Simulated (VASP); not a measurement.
# GaP (P4/nmm) in VASP: notebook

GaP is run at these levels: PBE; tasks: single point, relaxation of cell and atoms.

Program: VASP 6.6.1. These are calculated values, not measurements. Logs are shortened: lines on timing, memory, paths and dates and some standing lists are left out, and cuts for length are marked.

### Step 1. The cell of the first run

Symmetry: P4/nmm, No. 129, tetragonal system. The conventional cell has a = 4.097 Å, b = 4.097 Å, c = 4.658 Å, α = 90.00°, β = 90.00°, γ = 90.00°. Ga (site symmetry -4m2) has 4 P at 2.49 Å and 4 Ga at 2.90 Å within 3.3 Å. Within 3.3 Å of P (site symmetry 4mm) lie 4 Ga at 2.49 Å.

### Step 2. Single point, PBE

Contents of INCAR:

```
SYSTEM = GaP
ALGO = Normal ; EDIFF = 1E-7
ENCUT = 520 ; GGA = PE
ISIF = 2 ; ISMEAR = 0
LASPH = .TRUE. ; LCHARG = .FALSE.
LREAL = .FALSE. ; LWAVE = .FALSE.
NBANDS = 26 ; NELM = 60
PREC = Accurate ; SIGMA = 0.1
```

Contents of KPOINTS:

```
k-points
0
G
  6 6 6
  0 0 0
```

Contents of POSCAR:

```
GaP
1.0
    4.0970596247      0.0000000000      0.0000000000
    0.0000000000      4.0970596247      0.0000000000
    0.0000000000      0.0000000000      4.6583789607
Ga P
2 2
Direct
    0.5000000000      0.5000000000      0.0000000000
    0.0000000000      0.0000000000      0.0000000000
    0.5000000000      0.0000000000      0.3023582656
    0.0000000000      0.5000000000      0.6976417344
```

Potentials or basis: VASP PAW PBE potentials, release 64 (Ga_d, P).

Launch:

```sh
cat potpaw_PBE.64/Ga_d/POTCAR potpaw_PBE.64/P/POTCAR > POTCAR
mpirun -np 1 vasp_std > vasp.out
```

OUTCAR:

```text
SYSTEM = GaP
   EDIFF = 1E-7
   ENCUT = 520
   GGA = PE
   ISIF = 2
   ISMEAR = 0
   LASPH = .TRUE.
   LREAL = .FALSE.
   NELM = 60
   PREC = Accurate

 ion  position               nearest neighbor table
   1  0.500  0.500  0.000-   3 2.49   4 2.49   3 2.49   4 2.49   2 2.90   2 2.90   2 2.90   2 2.90

   2  0.000  0.000  0.000-   3 2.49   4 2.49   4 2.49   3 2.49   1 2.90   1 2.90   1 2.90   1 2.90

   3  0.500  0.000  0.302-   1 2.49   2 2.49   1 2.49   2 2.49
   4  0.000  0.500  0.698-   1 2.49   2 2.49   2 2.49   1 2.49

  LATTYP: Found a simple tetragonal cell.
 ALAT       =     4.0970596247
 C/A-ratio  =     1.1370054106

  Lattice vectors:

 A1 = (   4.0970596247,   0.0000000000,   0.0000000000)
 A2 = (   0.0000000000,   4.0970596247,   0.0000000000)
 A3 = (   0.0000000000,   0.0000000000,   4.6583789607)

Analysis of symmetry for initial positions (statically):
=====================================================================
 Subroutine PRICEL returns:
 Original cell was already a primitive cell.

 Routine SETGRP: Setting up the symmetry group for a
 simple tetragonal supercell.

 Subroutine GETGRP returns: Found 16 space group operations
 (whereof  8 operations were pure point group operations)
 out of a pool of 16 trial point group operations.

The static configuration has the point symmetry D_2d.
 The point group associated with its full space group is D_4h.

Analysis of symmetry for dynamics (positions and initial velocities):
=====================================================================
 Subroutine PRICEL returns:
 Original cell was already a primitive cell.

 Routine SETGRP: Setting up the symmetry group for a
 simple tetragonal supercell.

 Subroutine GETGRP returns: Found 16 space group operations
 (whereof  8 operations were pure point group operations)
 out of a pool of 16 trial point group operations.

The dynamic configuration has the point symmetry D_2d.
 The point group associated with its full space group is D_4h.

 Subroutine INISYM returns: Found 16 space group operations
 (whereof  8 operations are pure point group operations),
 and found     1 'primitive' translations

----------------------------------------------------------------------------------------

                                     Primitive cell

  volume of cell :      78.1951

  direct lattice vectors                    reciprocal lattice vectors
     4.097059625  0.000000000  0.000000000     0.244077483  0.000000000  0.000000000
     0.000000000  4.097059625  0.000000000     0.000000000  0.244077483  0.000000000
     0.000000000  0.000000000  4.658378961     0.000000000  0.000000000  0.214666949

  length of vectors
     4.097059625  4.097059625  4.658378961     0.244077483  0.244077483  0.214666949

  position of ions in fractional coordinates (direct lattice)
     0.500000000  0.500000000  0.000000000
     0.000000000  0.000000000  0.000000000
     0.500000000  0.000000000  0.302358266
     0.000000000  0.500000000  0.697641734

  ion indices of the primitive-cell ions
   primitive index   ion index
                 1           1
                 2           2
                 3           3
                 4           4

----------------------------------------------------------------------------------------

 KPOINTS: k-points

Automatic generation of k-mesh.
 Grid dimensions read from file:
 generate k-points for:    6    6    6

 Generating k-lattice:

  Cartesian coordinates                     Fractional coordinates (reciprocal lattice)
     0.040679580  0.000000000  0.000000000     0.166666667  0.000000000  0.000000000
     0.000000000  0.040679580  0.000000000     0.000000000  0.166666667  0.000000000
     0.000000000  0.000000000  0.035777825     0.000000000  0.000000000  0.166666667

  Length of vectors
     0.040679580  0.040679580  0.035777825

  Shift w.r.t. Gamma in fractional coordinates (k-lattice)
     0.000000000  0.000000000  0.000000000

 Subroutine IBZKPT returns following result:
 ===========================================

 Found     40 irreducible k-points:

 Following reciprocal coordinates:
            Coordinates               Weight
  0.000000  0.000000  0.000000      1.000000
  0.166667  0.000000  0.000000      4.000000
  0.333333  0.000000  0.000000      4.000000
  0.500000  0.000000  0.000000      2.000000
  0.166667  0.166667  0.000000      4.000000
  0.333333  0.166667  0.000000      8.000000
[... 16 lines left out ...]
  0.333333  0.000000  0.333333      8.000000
  0.500000  0.000000  0.333333      4.000000
 [... further k-points ...]
   k-points           NKPTS =     40   k-points in BZ     NKDIM =     40   number of bands    NBANDS=     26
   number of dos      NEDOS =    301   number of ions     NIONS =      4
   total plane-waves  NPLWV =  32400
   dimension x,y,z NGX =    30 NGY =   30 NGZ =   36
   dimension x,y,z NGXF=    60 NGYF=   60 NGZF=   72
   ions per type =               2   2
   NGX,Y,Z   is equivalent  to a cutoff of  12.17, 12.17, 12.85 a.u.
   NGXF,Y,Z  is equivalent  to a cutoff of  24.35, 24.35, 25.70 a.u.
 SYSTEM =  GaP
   PREC   = accura    normal or accurate (medium, high low for compatibility)
   ISTART =      0    job   : 0-new  1-cont  2-samecut
   ICHARG =      2    charge: 1-file 2-atom 10-const
   ISPIN  =      1    spin polarized calculation?
   LNONCOLLINEAR =      F non collinear calculations
   LSORBIT =      F    spin-orbit coupling
   LASPH  =      T    aspherical Exc in radial PAW
   ENCUT  =  520.0 eV  38.22 Ry    6.18 a.u.   7.62  7.62  8.66*2*pi/ulx,y,z
   NELM   =     60;   NELMIN=  2; NELMDL= -5     # of ELM steps
   EDIFF  = 0.1E-06   stopping-criterion for ELM
   LREAL  =      F    real-space projection
   EDIFFG = 0.1E-05   stopping-criterion for IOM
   NSW    =      0    number of steps for IOM
   IBRION =     -1    ionic relax: 0-MD 1-quasi-New 2-CG
   NFREE  =      0    steps in history (QN), initial steepest desc. (CG)
   ISIF   =      2    stress and relaxation
   ISYM   =      2    0-nonsym 1-usesym 2-fastsym
   POTIM  = 0.5000    time-step for ionic-motion
   TEBEG  =    0.0;   TEEND  =   0.0 temperature during run
   PSTRESS=    0.0 pullay stress
   NELECT =      36.0000    total number of electrons
   NUPDOWN=      -1.0000    fix difference up-down
   EMIN   =  10.00;   EMAX   =-10.00  energy-range for DOS
   EFERMI =   0.00;   METHOD = LEGACY
   ISMEAR =     0;   SIGMA  =   0.10  broadening in eV -4-tet -1-fermi 0-gaus
   EFERMI_NEDOS =   21; number of points for ismear=-14 and -15
   IALGO  =     38    algorithm
   IMIX   =      4    mixing-type and parameters
     AMIX     =   0.40;   BMIX     =  1.00
     AMIX_MAG =   1.60;   BMIX_MAG =  1.00
  volume/ion in A,a.u.               =      19.55       131.92
  Fermi-wavevector in a.u.,A,eV,Ry     =   1.264103  2.388809 21.741524  1.597957
  Thomas-Fermi vector in A             =   2.397426
   LORBIT       =      0    0 simple, 1 ext, 2 COOP (PROOUT), +10 PAW based schemes
   GGA     = PE    functional components
   LHFCALC =     F    Hartree Fock is set to
   AEXX    =    0.0000 exact exchange contribution
   IVDW    =     0    specifies the selected vdW correction
   LEPSILON=     F    determine dielectric tensor
   LRPA    =     F    only Hartree local field effects (RPA)
 non-spin polarized calculation
 Gauss-broadening in eV      SIGMA  =   0.10
  energy-cutoff  :      520.00
  volume of cell :       78.20
 maximum number of plane-waves:      2129
   NGX = 15   NGY = 15   NGZ = 17

 number of electron      36.0000019 magnetization

 Free energy of the ion-electron system (eV)
  ---------------------------------------------------
  ext. energy  EPLUGINS =         0.00000000
  ---------------------------------------------------
  free energy    TOTEN  =       -16.49687290 eV

  energy without entropy =      -16.49039302  energy(sigma->0) =      -16.49363296

 E-fermi :   4.9959     XC(G=0): -10.1943

 val. band max:        4.9939563282   @ k =   0.1667   0.0000   0.0000
 cond. band min:       5.1341087926   @ k =   0.1667   0.0000   0.3333
 fundamental gap:      0.1401524645
 Fermi energy:         4.9958727599

 k-point     1 :       0.0000    0.0000    0.0000
  band No.  band energies     occupation
      1     -10.0181      2.00000
      2      -9.9506      2.00000
      3      -9.8489      2.00000
      4      -9.8191      2.00000
      5      -9.8191      2.00000
      6      -9.6933      2.00000
[... 18 lines left out ...]
     25      12.9902      0.00000
     26      13.6432      0.00000

 k-point     2 :       0.1667    0.0000    0.0000
  band No.  band energies     occupation
      1      -9.9909      2.00000
      2      -9.9263      2.00000
      3      -9.8414      2.00000
      4      -9.8106      2.00000
      5      -9.8100      2.00000
      6      -9.7062      2.00000
[... 18 lines left out ...]
     25      11.6325      0.00000
     26      12.6209      0.00000

 k-point     3 :       0.3333    0.0000    0.0000
  band No.  band energies     occupation
      1      -9.9224      2.00000
      2      -9.8576      2.00000
      3      -9.8377      2.00000
      4      -9.7848      2.00000
      5      -9.7737      2.00000
      6      -9.7338      2.00000
[... 18 lines left out ...]
     25      10.9441      0.00000
     26      12.5967      0.00000

 k-point     4 :       0.5000    0.0000    0.0000
  band No.  band energies     occupation
      1      -9.8552      2.00000
      2      -9.8552      2.00000
      3      -9.7679      2.00000
      4      -9.7679      2.00000
      5      -9.7436      2.00000
      6      -9.7436      2.00000
[... 18 lines left out ...]
     25      12.4694      0.00000
     26      12.4694      0.00000
[... 496 lines left out ...]
      1      -9.9935      2.00000
      2      -9.9260      2.00000
      3      -9.8434      2.00000
      4      -9.8132      2.00000
      5      -9.8107      2.00000
      6      -9.7083      2.00000
[... 18 lines left out ...]
     25      11.2266      0.00000
     26      12.5258      0.00000

 k-point    23 :       0.3333    0.0000    0.3333
  band No.  band energies     occupation
      1      -9.9252      2.00000
      2      -9.8574      2.00000
      3      -9.8428      2.00000
      4      -9.7873      2.00000
      5      -9.7709      2.00000
      6      -9.7374      2.00000
[... 18 lines left out ...]
     25      10.5558      0.00000
     26      12.9331      0.00000

 k-point    24 :       0.5000    0.0000    0.3333
  band No.  band energies     occupation
      1      -9.8600      2.00000
      2      -9.8600      2.00000
      3      -9.7688      2.00000
      4      -9.7688      2.00000
      5      -9.7451      2.00000
      6      -9.7451      2.00000
[... 18 lines left out ...]
     25      13.5374      0.00000
     26      13.5374      0.00000

 [... further k-points ...]

------------------------ aborting loop because EDIFF is reached ----------------------------------------

  FORCE on cell =-STRESS in cart. coord.  units (eV):
  Direction    XX          YY          ZZ          XY          YZ          ZX
  --------------------------------------------------------------------------------------
  -------------------------------------------------------------------------------------
  Total        0.1274262      0.1274262      0.1311274      0.0000000     -0.0000000      0.0000000
  in kB        2.6108975      2.6108975      2.6867343      0.0000000     -0.0000000      0.0000000
  external PRESSURE =       2.6361764 kB  Pullay stress =       0.0000000 kB

 VOLUME and BASIS-vectors are now :
 -----------------------------------------------------------------------------
  energy-cutoff  :      520.00
  volume of cell :       78.20
      direct lattice vectors                 reciprocal lattice vectors
     4.097059625  0.000000000  0.000000000     0.244077483  0.000000000  0.000000000
     0.000000000  4.097059625  0.000000000     0.000000000  0.244077483  0.000000000
     0.000000000  0.000000000  4.658378961     0.000000000  0.000000000  0.214666949

 POSITION                                       TOTAL-FORCE (eV/Angst)
 -----------------------------------------------------------------------------------
      2.04853      2.04853      0.00000         0.000000     -0.000000      0.000000
      0.00000      0.00000      0.00000        -0.000000      0.000000      0.000000
      2.04853      0.00000      1.40850        -0.000000      0.000000      0.003948
      0.00000      2.04853      3.24988        -0.000000      0.000000     -0.003948
 -----------------------------------------------------------------------------------
    total drift:                                0.000000      0.000000      0.000000

  FREE ENERGIE OF THE ION-ELECTRON SYSTEM (eV)
  ---------------------------------------------------
  free  energy   TOTEN  =       -16.4968728990 eV

  energy  without entropy=      -16.4903930247  energy(sigma->0) =      -16.49363296
```

Run time: 90 s. Hardware: 1 thread of Intel Xeon Platinum 8259CL at 2.50GHz (Skylake/Cascade Lake), shared host; peak memory 0.21 GiB.

What came out:

* Free energy: -16.4969 eV
* Pressure: 0.3 GPa
* Largest force: 0.004 eV/Å
* Band gap on the k mesh: zero (bands 18 and 19 overlap by 1.44 eV)

Forces on the atoms (eV/Å):
```
Ga   0.000  0.000  0.000
Ga   0.000  0.000  0.000
P    0.000  0.000  0.004
P    0.000  0.000 -0.004
```

### Step 3. Single point, PBE

This run uses another cell than the first one, of 19.95 Å³/atom.

Contents of INCAR:

```
SYSTEM = GaP
PREC     = Accurate       ! precision mode
ENCUT    = 520            ! plane-wave cutoff, eV
EDIFF    = 1E-6           ! SCF threshold, eV
ISMEAR   = 0              ! smearing method
SIGMA    = 0.1            ! smearing width, eV
LREAL    = .False.        ! projectors in reciprocal space
LASPH    = .True.         ! aspherical terms in the spheres
NELM     = 100            ! most SCF steps
ALGO     = Normal         ! electronic algorithm
ISIF     = 2              ! what is computed and relaxed
LWAVE    = .False.        ! write WAVECAR
LCHARG   = .False.        ! write CHGCAR
GGA      = PE             ! functional
NBANDS   = 26             ! bands
```

Contents of KPOINTS:

```
Automatic mesh
0
Gamma
  10 10 10
  0 0 0
```

Contents of POSCAR:

```
GaP
1.0
    4.1053948087      0.0000000000      0.0000000000
    0.0000000000      4.1053948087      0.0000000000
    0.0000000000      0.0000000000      4.7358199233
Ga P
2 2
Direct
    0.5000000000      0.5000000000      0.0000000000
    0.0000000000      0.0000000000      0.0000000000
    0.5000000000      0.0000000000      0.2958256511
    0.0000000000      0.5000000000      0.7041743489
```

Potentials or basis: VASP PAW PBE potentials, release 64 (Ga_d, P).

Launch:

```sh
cat potpaw_PBE.64/Ga_d/POTCAR potpaw_PBE.64/P/POTCAR > POTCAR
mpirun -np 1 vasp_std > vasp.out
```

Wall time 3.4 min (1 thread of Intel Xeon Platinum 8259CL at 2.50GHz (Skylake/Cascade Lake), shared host); peak memory 0.33 GiB.

It converged, with:

| Quantity | Value |
| --- | --- |
| Free energy | -16.4986 eV |
| Pressure | 0.0 GPa |
| Largest force | 0.005 eV/Å |
| Band gap on the k mesh | zero (bands 18 and 19 overlap by 1.28 eV) |

Forces on the atoms (eV/Å):
```
Ga   0.000  0.000  0.000
Ga   0.000  0.000  0.000
P    0.000  0.000  0.005
P    0.000  0.000 -0.005
```

Levels at points of the mesh, in eV from the Fermi level:
```csv
k point,band 15,band 16,band 17,band 18,band 19,band 20,band 21,band 22
"(0.00, 0.00, 0.00)",-3.50,-1.85,0.14,0.24,0.24,1.50,2.17,4.13
"(0.50, 0.00, 0.00)",-2.14,-2.14,-1.73,-1.73,1.72,1.72,4.98,4.98
"(0.50, 0.50, 0.00)",-1.94,-1.94,-1.71,-1.71,1.97,1.97,2.05,2.05
"(0.00, 0.00, 0.50)",-2.90,-1.62,-1.47,-1.04,-1.04,2.42,3.21,4.92
"(0.50, 0.00, 0.50)",-1.46,-1.46,-0.16,-0.16,0.79,0.79,3.68,3.68
"(0.50, 0.50, 0.50)",-3.62,-3.62,-3.37,-3.37,5.35,5.35,5.51,5.51
```

### Step 4. Relaxation of cell and atoms, PBE

This run uses another cell than the first one, of 19.37 Å³/atom.

Contents of INCAR:

```
SYSTEM = GaP
ALGO = Normal
EDIFF = 1E-6
EDIFFG = -0.05
ENCUT = 600
GGA = PE
IBRION = 2
ISIF = 3
ISMEAR = 0
LASPH = .True.
LCHARG = .False.
LREAL = .False.
LWAVE = .False.
NELM = 100
NSW = 80
PREC = Accurate
SIGMA = 0.1
```

Contents of KPOINTS:

```
k-points
0
Gamma
  6 6 6
  0 0 0
```

Contents of POSCAR:

```
GaP
1.0
    4.2517400465      0.0000000000      0.0000000000
    0.0000000000      4.2517400465      0.0000000000
    0.0000000000      0.0000000000      4.2858512886
Ga P
2 2
Direct
    0.5000000000      0.5000000000      0.0000000000
    0.0000000000      0.0000000000      0.0000000000
    0.5000000000      0.0000000000      0.3939099198
    0.0000000000      0.5000000000      0.6060900802
```

Launch:

```sh
cat potpaw_PBE.64/Ga_d/POTCAR potpaw_PBE.64/P/POTCAR > POTCAR
mpirun -np 1 vasp_std > vasp.out
```

Run time: 15 min. Hardware: 1 thread of Intel Xeon Platinum 8259CL at 2.50GHz (Skylake/Cascade Lake), shared host; peak memory 0.26 GiB.

It converged, with:

| Item | Value |
| --- | --- |
| Free energy | -16.4964 eV |
| Relaxed volume | 19.54 Å³/atom |
| Relaxed cell | a = 4.104 Å, b = 4.104 Å, c = 4.640 Å, α = 90.00°, β = 90.00°, γ = 90.00° |
| Space group after relaxing (to 0.1 Å) | P4/nmm (No. 129) |
| Energy gained by relaxing | 183.2 meV/atom |
| Ionic steps | 18 |
| Pressure after relaxing | 0.2 GPa |
| Largest force after relaxing | 0.003 eV/Å |
| Band gap on the k mesh | zero (bands 18 and 19 overlap by 1.45 eV) |

Forces in eV/Å, atoms in the order of the input:
```
Ga   0.000  0.000  0.000
Ga   0.000  0.000  0.000
P    0.000  0.000  0.003
P    0.000  0.000 -0.003
```

Stress tensor (GPa, compression positive):
```
0.11 0.00 0.00
0.00 0.11 0.00
0.00 0.00 0.26
```

Step by step:
| step | energy change (eV) | largest force (eV/Å) | pressure (GPa) | volume (Å³) |
| --- | --- | --- | --- | --- |
| 1 | 0.0000 | 1.6056 | -6.56 | 77.48 |
| 2 | -0.4204 | 1.0734 | 1.15 | 68.90 |
| 3 | -0.4305 | 0.8978 | 3.16 | 67.46 |
| 4 | -0.5457 | 0.5066 | 2.12 | 69.05 |
| 5 | -0.5984 | 0.1719 | 1.25 | 70.79 |
| 6 | -0.6018 | 0.0576 | 1.14 | 71.32 |
| 7 | -0.6390 | 0.1549 | -0.35 | 73.32 |
| 8 | -0.6566 | 0.2799 | -1.99 | 75.82 |
| 9 | -0.6814 | 0.2256 | -1.26 | 75.60 |
| 10 | -0.7162 | 0.0030 | 1.36 | 74.82 |
| 11 | -0.7248 | 0.0406 | 0.83 | 75.97 |
| 12 | -0.7290 | 0.0871 | 0.42 | 77.14 |
| 13 | -0.7295 | 0.1041 | 0.28 | 77.55 |
| 14 | -0.7315 | 0.0891 | 0.05 | 77.91 |
| 15 | -0.7323 | 0.0763 | -0.09 | 78.21 |
| 16 | -0.7318 | 0.0556 | -0.55 | 78.83 |
| 17 | -0.7325 | 0.0692 | -0.20 | 78.40 |
| 18 | -0.7329 | 0.0035 | 0.16 | 78.16 |

Final structure:
```cif
data_structure
_symmetry_space_group_name_H-M 'P 1'
_symmetry_Int_Tables_number 1
_cell_length_a 4.1044
_cell_length_b 4.1044
_cell_length_c 4.6399
_cell_angle_alpha 90.000
_cell_angle_beta 90.000
_cell_angle_gamma 90.000
_cell_volume 78.16
loop_
_atom_site_label
_atom_site_type_symbol
_atom_site_fract_x
_atom_site_fract_y
_atom_site_fract_z
_atom_site_occupancy
Ga1 Ga 0.50000 0.50000 0.00000 1
Ga2 Ga 0.00000 0.00000 0.00000 1
P1 P 0.50000 0.00000 0.30282 1
P2 P 0.00000 0.50000 0.69718 1
```

Levels at points of the mesh, in eV from the Fermi level:
| k point | band 14 | band 15 | band 16 | band 17 | band 18 | band 19 | band 20 | band 21 | band 22 |
| --- | --- | --- | --- | --- | --- | --- | --- | --- | --- |
| (0.00, 0.00, 0.00) | -3.61 | -3.61 | -1.93 | -0.08 | 0.27 | 0.27 | 1.63 | 2.14 | 4.41 |
| (0.50, 0.00, 0.00) | -4.84 | -2.22 | -2.22 | -1.81 | -1.81 | 1.70 | 1.70 | 4.83 | 4.83 |
| (0.50, 0.50, 0.00) | -7.04 | -1.91 | -1.91 | -1.64 | -1.64 | 1.87 | 1.87 | 1.96 | 1.96 |
| (0.00, 0.00, 0.50) | -2.89 | -2.89 | -1.68 | -1.49 | -1.19 | -1.19 | 2.26 | 3.36 | 5.01 |
| (0.50, 0.00, 0.50) | -6.49 | -1.49 | -1.49 | -0.15 | -0.15 | 0.71 | 0.71 | 3.51 | 3.51 |
| (0.50, 0.50, 0.50) | -6.43 | -3.79 | -3.79 | -3.53 | -3.53 | 5.39 | 5.39 | 5.68 | 5.68 |

[end of part 1 of 2]

The gap in the log of VASP goes by the Fermi energy; the results here count the filled bands.